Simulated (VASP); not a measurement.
# As (R-3m) in VASP: further runs

The runs below take As through single point, with PBEsol, LDA, RPBE+D4, PBE+D4.

Everything below comes from runs of VASP 6.6.1. Logs are shortened: lines on timing, memory, paths and dates and some standing lists are left out, and cuts for length are marked.

## (1) The cell of the first run

It takes space group R-3m (No. 166, trigonal). Conventional cell: a = 3.784 Å, b = 3.784 Å, c = 10.098 Å, α = 90.00°, β = 90.00°, γ = 120.00°. As (site symmetry 3m) has 6 As at 2.53 to 3.02 Å within 3.3 Å.

## (2) Single point, PBEsol

Input file INCAR:

```
SYSTEM = As
ALGO     = Normal         ! electronic algorithm
EDIFF    = 1E-6           ! SCF threshold, eV
ENCUT    = 600            ! plane-wave cutoff, eV
GGA      = PS             ! functional
GGA_COMPAT= .FALSE.      
ISIF     = 2              ! what is computed and relaxed
ISMEAR   = -1             ! smearing method
LASPH    = .TRUE.         ! aspherical terms in the spheres
LCHARG   = .FALSE.        ! write CHGCAR
LREAL    = .FALSE.        ! projectors in reciprocal space
LWAVE    = .FALSE.        ! write WAVECAR
NBANDS   = 22             ! bands
NELM     = 120            ! most SCF steps
PREC     = Accurate       ! precision mode
SIGMA    = 0.05           ! smearing width, eV
```

Input file KPOINTS:

```
k-points
0
G
  9 9 9
  0 0 0
```

Input file POSCAR:

```
As
1.0
    1.8919324442      1.0923077059      3.3659656886
   -1.8919324442      1.0923077059      3.3659656886
    0.0000000000     -2.1846154119      3.3659656886
As
2
Direct
    0.2300109909      0.2300109909      0.2300109909
    0.7699890091      0.7699890091      0.7699890091
```

Potentials or basis: VASP PAW PBE potentials, release 64 (As_d).

On the command line:

```sh
$ cat potpaw_PBE.64/As_d/POTCAR > POTCAR
$ mpirun -np 1 vasp_std > vasp.out
```

OUTCAR:

```text
SYSTEM = As
   EDIFF = 1E-6
   ENCUT = 600
   GGA = PS
   ISIF = 2
   ISMEAR = -1
   LASPH = .TRUE.
   LREAL = .FALSE.
   NELM = 120
   PREC = Accurate

 ion  position               nearest neighbor table
   1  0.230  0.230  0.230-   2 2.53   2 2.53   2 2.53
   2  0.770  0.770  0.770-   1 2.53   1 2.53   1 2.53

  LATTYP: Found a trigonal (rhomboedric) cell.
 ALAT       =     4.0127633265
 COS(alpha) =     0.5554156673

  Lattice vectors:

 A1 = (   1.8919324442,   1.0923077059,   3.3659656886)
 A2 = (  -1.8919324442,   1.0923077059,   3.3659656886)
 A3 = (   0.0000000000,  -2.1846154119,   3.3659656886)

Analysis of symmetry for initial positions (statically):
=====================================================================
 Subroutine PRICEL returns:
 Original cell was already a primitive cell.

 Routine SETGRP: Setting up the symmetry group for a
 trigonal (rhombohedral) supercell.

 Subroutine GETGRP returns: Found 12 space group operations
 (whereof 12 operations were pure point group operations)
 out of a pool of 12 trial point group operations.

The static configuration has the point symmetry D_3d.

Analysis of symmetry for dynamics (positions and initial velocities):
=====================================================================
 Subroutine PRICEL returns:
 Original cell was already a primitive cell.

 Routine SETGRP: Setting up the symmetry group for a
 trigonal (rhombohedral) supercell.

 Subroutine GETGRP returns: Found 12 space group operations
 (whereof 12 operations were pure point group operations)
 out of a pool of 12 trial point group operations.

The dynamic configuration has the point symmetry D_3d.

 Subroutine INISYM returns: Found 12 space group operations
 (whereof 12 operations are pure point group operations),
 and found     1 'primitive' translations

----------------------------------------------------------------------------------------

                                     Primitive cell

  volume of cell :      41.7361

  direct lattice vectors                    reciprocal lattice vectors
     1.891932444  1.092307706  3.365965689     0.264280049  0.152582158  0.099030520
    -1.891932444  1.092307706  3.365965689    -0.264280049  0.152582158  0.099030520
     0.000000000 -2.184615412  3.365965689     0.000000000 -0.305164315  0.099030520
[... 71 lines left out ...]
   ions per type =               2
   NGX,Y,Z   is equivalent  to a cutoff of  13.26, 13.26, 13.26 a.u.
   NGXF,Y,Z  is equivalent  to a cutoff of  26.51, 26.51, 26.51 a.u.
 SYSTEM =  As
   PREC   = accura    normal or accurate (medium, high low for compatibility)
   ISTART =      0    job   : 0-new  1-cont  2-samecut
   ICHARG =      2    charge: 1-file 2-atom 10-const
   ISPIN  =      1    spin polarized calculation?
   LNONCOLLINEAR =      F non collinear calculations
   LSORBIT =      F    spin-orbit coupling
   LASPH  =      T    aspherical Exc in radial PAW
   ENCUT  =  600.0 eV  44.10 Ry    6.64 a.u.   8.01  8.01  8.01*2*pi/ulx,y,z
   NELM   =    120;   NELMIN=  2; NELMDL= -5     # of ELM steps
   EDIFF  = 0.1E-05   stopping-criterion for ELM
   LREAL  =      F    real-space projection
   EDIFFG = 0.1E-04   stopping-criterion for IOM
   NSW    =      0    number of steps for IOM
   IBRION =     -1    ionic relax: 0-MD 1-quasi-New 2-CG
   NFREE  =      0    steps in history (QN), initial steepest desc. (CG)
   ISIF   =      2    stress and relaxation
   ISYM   =      2    0-nonsym 1-usesym 2-fastsym
   POTIM  = 0.5000    time-step for ionic-motion
   TEBEG  =    0.0;   TEEND  =   0.0 temperature during run
   PSTRESS=    0.0 pullay stress
   NELECT =      30.0000    total number of electrons
   NUPDOWN=      -1.0000    fix difference up-down
   EMIN   =  10.00;   EMAX   =-10.00  energy-range for DOS
   EFERMI =   0.00;   METHOD = LEGACY
   ISMEAR =    -1;   SIGMA  =   0.05  broadening in eV -4-tet -1-fermi 0-gaus
   EFERMI_NEDOS =   21; number of points for ismear=-14 and -15
   IALGO  =     38    algorithm
   IMIX   =      4    mixing-type and parameters
     AMIX     =   0.40;   BMIX     =  1.00
     AMIX_MAG =   1.60;   BMIX_MAG =  1.00
  volume/ion in A,a.u.               =      20.87       140.82
  Fermi-wavevector in a.u.,A,eV,Ry     =   1.466486  2.771258 29.260453  2.150583
  Thomas-Fermi vector in A             =   2.582218
   LORBIT       =      0    0 simple, 1 ext, 2 COOP (PROOUT), +10 PAW based schemes
   GGA     = PS    functional components
   LHFCALC =     F    Hartree Fock is set to
   AEXX    =    0.0000 exact exchange contribution
   IVDW    =     0    specifies the selected vdW correction
   LEPSILON=     F    determine dielectric tensor
   LRPA    =     F    only Hartree local field effects (RPA)
 non-spin polarized calculation
  energy-cutoff  :      600.00
  volume of cell :       41.74
 maximum number of plane-waves:      1414
   NGX = 15   NGY = 15   NGZ = 15

 number of electron      29.9999992 magnetization

 Free energy of the ion-electron system (eV)
  ---------------------------------------------------
  ext. energy  EPLUGINS =         0.00000000
  ---------------------------------------------------
  free energy    TOTEN  =       -10.25804898 eV

  energy without entropy =      -10.25670563  energy(sigma->0) =      -10.25737730

 E-fermi :   3.8771     XC(G=0): -11.0347

 val. band max:        3.8218364898   @ k =   0.3333   0.2222   0.2222
 cond. band min:       3.9077882817   @ k =   0.4444   0.0000   0.0000
 fundamental gap:      0.0859517919
 Fermi energy:         3.8770563508

 k-point     1 :       0.0000    0.0000    0.0000
  band No.  band energies     occupation
      1     -32.3213      2.00000
      2     -32.3213      2.00000
      3     -32.2755      2.00000
      4     -32.2755      2.00000
      5     -32.2486      2.00000
      6     -32.2086      2.00000
[... 589 lines left out ...]
     21      15.8505      0.00000
     22      17.3881      0.00000

 [... further k-points ...]
[... 5 lines left out ...]
  --------------------------------------------------------------------------------------
  -------------------------------------------------------------------------------------
  Total        0.0591560      0.0591560      0.0574716      0.0000000     -0.0000000      0.0000000
  in kB        2.2709008      2.2709008      2.2062363      0.0000000     -0.0000000      0.0000000
  external PRESSURE =       2.2493460 kB  Pullay stress =       0.0000000 kB

 VOLUME and BASIS-vectors are now :
 -----------------------------------------------------------------------------
  energy-cutoff  :      600.00
  volume of cell :       41.74
      direct lattice vectors                 reciprocal lattice vectors
     1.891932444  1.092307706  3.365965689     0.264280049  0.152582158  0.099030520
    -1.891932444  1.092307706  3.365965689    -0.264280049  0.152582158  0.099030520
     0.000000000 -2.184615412  3.365965689     0.000000000 -0.305164315  0.099030520

 POSITION                                       TOTAL-FORCE (eV/Angst)
 -----------------------------------------------------------------------------------
      0.00000     -0.00000      2.32263         0.000000     -0.000000      0.008847
      0.00000     -0.00000      7.77527         0.000000      0.000000     -0.008847
 -----------------------------------------------------------------------------------
    total drift:                                0.000000     -0.000000      0.000000

  FREE ENERGIE OF THE ION-ELECTRON SYSTEM (eV)
  ---------------------------------------------------
  free  energy   TOTEN  =       -10.2580489767 eV

  energy  without entropy=      -10.2567056257  energy(sigma->0) =      -10.25737730
```

Wall time 31 s (1 thread of Intel Xeon Platinum 8488C (Sapphire Rapids), shared host); peak memory 0.21 GiB.

Results:

```
Free energy            : -10.2580 eV
Pressure               : 0.2 GPa
Largest force          : 0.009 eV/Å
Band gap on the k mesh : 0.09 eV, indirect (least direct gap 0.60 eV)
```

Forces on the atoms (eV/Å):
```
As   0.000  0.000  0.009
As   0.000  0.000 -0.009
```

Caveat: the PAW data sets were made with another functional, which shifts forces and pressure a little. A k mesh can miss the band edges.

## (3) Single point, LDA

This run uses another cell than the first one, of 22.39 Å³/atom, 1.073 times its volume.

Input file INCAR:

```
SYSTEM = As
PREC = Accurate ; ENCUT = 600
EDIFF = 1E-6 ; ISMEAR = -1
SIGMA = 0.05 ; LREAL = .False.
LASPH = .True. ; NELM = 120
ALGO = Normal ; ISIF = 2
LWAVE = .False. ; LCHARG = .False.
NBANDS = 22 ; GGA_COMPAT = .False.
```

Input file KPOINTS:

```
regular mesh
0
Gamma
  9 9 9
  0 0 0
```

Input file POSCAR:

```
As
1.0
    1.9055470646      1.1001681106      3.5603049553
   -1.9055470646      1.1001681106      3.5603049553
    0.0000000000     -2.2003362214      3.5603049553
As
2
Direct
    0.2260000000      0.2260000000      0.2260000000
    0.7740000000      0.7740000000      0.7740000000
```

Potentials or basis: VASP PAW LDA potentials, release 64 (As_d).

On the command line:

```sh
$ cat potpaw_LDA.64/As_d/POTCAR > POTCAR
$ mpirun -np 1 vasp_std > vasp.out
```

Run time: 56 s. Hardware: 1 thread of Intel Xeon Platinum 8375C at 2.90GHz (Ice Lake), shared host; peak memory 0.22 GiB.

Results (log left out):

```
Free energy            : -10.7383 eV
Pressure               : -3.8 GPa
Largest force          : 0.048 eV/Å
Band gap on the k mesh : zero (band 15 reaches 3.32 eV, above the bottom of band 16 at 3.23 eV)
```

Forces in eV/Å, atoms in the order of the input:
```
As   0.000  0.000  0.048
As   0.000  0.000 -0.048
```

Stress tensor (GPa, compression positive):
```
-3.98  0.00  0.00
 0.00 -3.98  0.00
 0.00  0.00 -3.54
```

Levels at points of the mesh, in eV from the Fermi level:
```
           k point  band 12  band 13  band 14  band 15  band 16  band 17  band 18  band 19
(0.00, 0.00, 0.00)    -5.99    -2.27    -1.87    -1.87     1.64     2.88     2.88     7.02
```

## (4) Single point, RPBE+D4

This run uses another cell than the first one, of 19.99 Å³/atom, 0.958 times its volume.

Input file INCAR:

```
  PREC = Accurate
  ENCUT = 600
  EDIFF = 1E-6
  ISMEAR = -1
  SIGMA = 0.05
  LREAL = False
  LASPH = True
  NELM = 120
  ALGO = Normal
  ISIF = 2
  LWAVE = False
  LCHARG = False
  GGA = RP
  IVDW = 13
  NBANDS = 22
  GGA_COMPAT = False
```

Input file KPOINTS:

```
Automatic mesh
0
Gamma
  9 9 9
```

Input file POSCAR:

```
As
1.0
    1.8778722741      1.0841900629      3.2732055150
   -1.8778722741      1.0841900629      3.2732055150
    0.0000000000     -2.1683801259      3.2732055150
As
2
Direct
    0.2324550828      0.2324550828      0.2324550828
    0.7675449172      0.7675449172      0.7675449172
```

Potentials or basis: VASP PAW PBE potentials, release 64 (As_d).

On the command line:

```sh
$ cat potpaw_PBE.64/As_d/POTCAR > POTCAR
$ mpirun -np 1 vasp_std > vasp.out
```

It took 48 s on 1 thread of Intel Xeon Platinum 8259CL at 2.50GHz (Skylake/Cascade Lake), shared host; peak memory 0.22 GiB.

Results (log left out):

- Free energy: -10.4324 eV
- Pressure: 0.1 GPa
- Largest force: 0.004 eV/Å
- Band gap on the k mesh: zero (filled and empty bands touch)
- Dispersion energy per atom: -0.973 eV

Forces on the atoms (eV/Å):
```
As   0.000  0.000  0.004
As   0.000  0.000 -0.004
```

Levels at points of the mesh, in eV from the Fermi level:
```tsv
k point	band 12	band 13	band 14	band 15	band 16	band 17	band 18	band 19
(0.00, 0.00, 0.00)	-5.30	-2.48	-2.24	-2.24	2.36	3.27	3.27	6.26
```

Caveat: the PAW data sets were made with another functional, which shifts forces and pressure a little; pairwise dispersion overbinds metals, which lowers pressure and volume.

## (5) Single point, PBE+D4

This run uses another cell than the first one, of 20.91 Å³/atom, 1.002 times its volume.

Input file INCAR:

```
  PREC = Accurate
  ENCUT = 600
  EDIFF = 1E-6
  ISMEAR = -1
  SIGMA = 0.05
  LREAL = F
  LASPH = T
  NELM = 120
  ALGO = Normal
  ISIF = 2
  LWAVE = F
  LCHARG = F
  GGA = PE
  IVDW = 13
  NBANDS = 22
  GGA_COMPAT = F
```

Input file KPOINTS:

```
regular mesh
0
Gamma
  9 9 9
```

Input file POSCAR:

```
As
1.0
    1.8928094691      1.0928140565      3.3697911878
   -1.8928094691      1.0928140565      3.3697911878
    0.0000000000     -2.1856281131      3.3697911878
As
2
Direct
    0.2301125174      0.2301125174      0.2301125174
    0.7698874826      0.7698874826      0.7698874826
```

On the command line:

```sh
$ cat potpaw_PBE.64/As_d/POTCAR > POTCAR
$ mpirun -np 1 vasp_std > vasp.out
```

Run time: 34 s. Hardware: 1 thread of Intel Xeon Platinum 8559C (Emerald Rapids), shared host; peak memory 0.22 GiB.

The run converged. Its results:

```yaml
Free_energy: -10.2639 eV
Pressure: 0.1 GPa
Largest_force: 0.012 eV/Å
Band_gap_on_the_k_mesh: 0.09 eV, indirect (least direct gap 0.60 eV)
Dispersion_energy_per_atom: -0.464 eV
```

Forces on the atoms (eV/Å):
```
As   0.000  0.000  0.012
As   0.000  0.000 -0.012
```

Levels at points of the mesh, in eV from the valence-band top:
```csv
k point,band 13,band 14,band 15,band 16,band 17,band 18
"(0.00, 0.00, 0.00)",-2.31,-2.02,-2.02,2.17,3.19,3.19
```

A k mesh can miss the band edges.

## (6) Overview

| level | potentials or basis | cell | gap on the mesh (eV) | pressure (GPa) | largest force (eV/Å) |
| --- | --- | --- | --- | --- | --- |
| PBEsol | VASP PAW PBE potentials, release 64 (As_d) | a = 4.013 Å, angles 56.3°, 2 atoms | 0.09 | 0.2 | 0.01 |
| LDA | VASP PAW LDA potentials, release 64 (As_d) | a = 4.185 Å, angles 54.2°, 2 atoms | none | -3.8 | 0.05 |
| RPBE+D4 | VASP PAW PBE potentials, release 64 (As_d) | a = 3.926 Å, angles 57.1°, 2 atoms | none | 0.1 | - |
| PBE+D4 | VASP PAW PBE potentials, release 64 (As_d) | a = 4.017 Å, angles 56.2°, 2 atoms | 0.09 | 0.1 | 0.01 |

Alike in all rows: task single point; no spin polarisation; k mesh 9 × 9 × 9; cutoff (eV) 600; smearing fermi-dirac 0.05 eV.

Caveats: the PAW data sets were made with another functional, which shifts forces and pressure a little (some runs); pairwise dispersion overbinds metals, which lowers pressure and volume (some runs).

Total energies depend on the potentials used, so only differences within one code and one set of settings carry meaning.
